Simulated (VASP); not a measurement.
Wanted: the native input for a VASP 6.6.1 run.

```
Task                   : single point
Functional             : PBE
Potentials or basis    : VASP PAW PBE potentials, release 64 (Ta_sv_GW, Nb_sv, O)
Cutoff                 : 700 eV
k mesh                 : 3 × 3 × 3
Occupations            : gaussian, width 0.15 eV
Spin                   : no spin polarisation
Dipole correction      : no
Further INCAR settings : ALGO = Normal; EDIFF = 1e-06; NBANDS = 44
```

The structure of TaNb2O5 lies in POSCAR:

```
TaNb2O5
1.0
   -3.7216157458      3.7216157458      2.3157664178
    3.7216157458     -3.7216157458      2.3157664178
    3.7216157458      3.7216157458     -2.3157664178
Ta Nb O
1 2 5
Direct
    0.0000000000      0.0000000000      0.0000000000
    0.2500000000      0.7500000000      0.5000000000
    0.7500000000      0.2500000000      0.5000000000
   -0.0006655393      0.7323392642      0.7316737249
    0.7323392642      1.0006655393      0.7330048036
    0.2676607358     -0.0006655393      0.2669951964
    1.0006655393      0.2676607358      0.2683262751
    0.5000000000      0.5000000000      0.0000000000
```

The cell was generated, and may not be a known phase.

These files were run (other wordings do the same):

INCAR

```
PREC     = Accurate       # precision mode
ENCUT    = 700            # plane-wave cutoff, eV
EDIFF    = 1E-6           # SCF threshold, eV
ISMEAR   = 0              # smearing method
SIGMA    = 0.15           # smearing width, eV
LREAL    = False          # projectors in reciprocal space
LASPH    = True           # aspherical terms in the spheres
NELM     = 120            # most SCF steps
ALGO     = Normal         # electronic algorithm
ISIF     = 2              # what is computed and relaxed
LWAVE    = False          # write WAVECAR
LCHARG   = False          # write CHGCAR
GGA      = PE             # functional
NBANDS   = 44             # bands
GGA_COMPAT= False
```

KPOINTS

```
regular mesh
0
Gamma
  3 3 3
```

Potentials or basis: VASP PAW PBE potentials, release 64 (Ta_sv_GW, Nb_sv, O).

Command:

```sh
$ cat potpaw_PBE.64/Ta_sv_GW/POTCAR potpaw_PBE.64/Nb_sv/POTCAR potpaw_PBE.64/O/POTCAR > POTCAR
$ mpirun -np 1 vasp_std > vasp.out
```

Results of the run:

```
Pressure               : 0.4 GPa
Largest force          : 0.024 eV/Å
Band gap on the k mesh : zero (an odd number of electrons rules out a gap without spin polarisation)
```

Caveat: the k points lie up to 0.53 Å⁻¹ apart, too coarse for converged energies and pressures of a metal; spin-orbit coupling is left out, which moves the levels of the heavy elements; an odd number of electrons without spin polarisation forces a metal; a magnetic or distorted state may lie lower.

It took 3.9 min on 1 thread of AMD EPYC 7571 (shared host), peak memory 0.34 GiB.
